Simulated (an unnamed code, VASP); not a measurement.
## SiC in VASP and in the unnamed code

Contents of INCAR:

```
SYSTEM = SiC
PREC = Accurate ; ENCUT = 520
EDIFF = 1E-6 ; ISMEAR = 0
SIGMA = 0.04 ; LREAL = .FALSE.
LASPH = .TRUE. ; NELM = 120
ALGO = Normal ; ISIF = 2
LWAVE = .FALSE. ; LCHARG = .FALSE.
LDIPOL = .TRUE. ; IDIPOL = 3
DIPOL = 0.5 0.5 0.648 ; GGA = PE
IVDW = 13 ; NBANDS = 26
GGA_COMPAT = .FALSE. ; NELMDL = -8
```

KPOINTS

```
regular mesh
0
G
  6 6 1
  0 0 0
```

File POSCAR:

```
SiC
1.0
    0.0000000000      6.2881513757      0.0000000000
   -5.4456988342     -3.1440756879      0.0000000000
    0.0000000000      0.0000000000     21.1600000000
Si C
4 4
Direct
    0.1666666667      0.3333333333      0.6470496407
    0.1655335664      0.8325871305      0.6470782161
    0.6660478046      0.3332136292      0.6479468105
    0.6659128082      0.8337048182      0.6470778013
    0.3327339540      0.1656068422      0.6483650288
    0.3326955128      0.6665441916      0.6473386705
    0.8336542469      0.1674918128      0.6483615636
    0.8317460493      0.6665303650      0.6484107399
```

Input for the unnamed code:

```yaml
crystal:
  lattice:
    - [0.0, 6.2881513757, 0.0]
    - [-5.4456988342, -3.1440756879, 0.0]
    - [0.0, 0.0, 21.16]
  atoms:
    - { symbol: Si, position: [0.1666666667, 0.3333333333, 0.6470496407] }
    - { symbol: Si, position: [0.1655335664, 0.8325871305, 0.6470782161] }
    - { symbol: Si, position: [0.6660478046, 0.3332136292, 0.6479468105] }
    - { symbol: Si, position: [0.6659128082, 0.8337048182, 0.6470778013] }
    - { symbol: C, position: [0.332733954, 0.1656068422, 0.6483650288] }
    - { symbol: C, position: [0.3326955128, 0.6665441916, 0.6473386705] }
    - { symbol: C, position: [0.8336542469, 0.1674918128, 0.6483615636] }
    - { symbol: C, position: [0.8317460493, 0.666530365, 0.6484107399] }
basis:
  ecutwfc: 420
kpoints:
  mp_grid: { grid: [6, 6, 1] }
hamiltonian:
  xc: pbe
  dispersion: d4
  pseudopotentials: { kind: paw, paw: { folder: soft_1 } }
scf:
  occupations: { method: gaussian, width: 0.04 }
  n_extra_bands: 8
  max_iter: 160
output:
  forces: true
  eigenvalues: true
  write_density: true
  write_potential: true
  elf: true
  volumetric_format: npy
efield:
  axis: 3
  dipole_correction: true
```

Alike in both runs: task single point; functional PBE; dispersion D4; k mesh 6 × 6 × 1; occupations gaussian, width 0.04 eV; no spin polarisation.

```csv
,VASP,unnamed code
version,VASP 6.6.1,unnamed code
potentials or method,"VASP PAW PBE potentials, release 64 (Si, C)","scalar-relativistic, plane waves, PAW"
plane-wave cutoff (eV),520,420
valence electrons in the cell,32,32
```

```tsv
	VASP	unnamed code	unnamed code less VASP
gap on the k mesh at the Fermi level (eV)	2.40	2.41	+0.008
least direct gap on the mesh (eV)	2.40	2.41	+0.008
rms of the force components (eV/Å)	0.072	0.072	-0.0002
```

Atom by atom the forces differ by 0.000 eV/Å (rms over components). The unnamed code's warnings: dispersion switch in reach, xc potential rough in thin density.

How long it took:

- unnamed code: 5.9 s of wall time on 4 threads of an Intel Xeon 6975P-C (Granite Rapids), started by `dft run input.yaml --threads 4 --pin off --max-ram 10240MiB --backend cpu --events-out ev --progress --plain --runs-dir out`.

Each run was timed once on a shared host, so it is rough. A run may also have computed things that aren't shown. The unnamed code was a development build. These times show the scale of the cost.
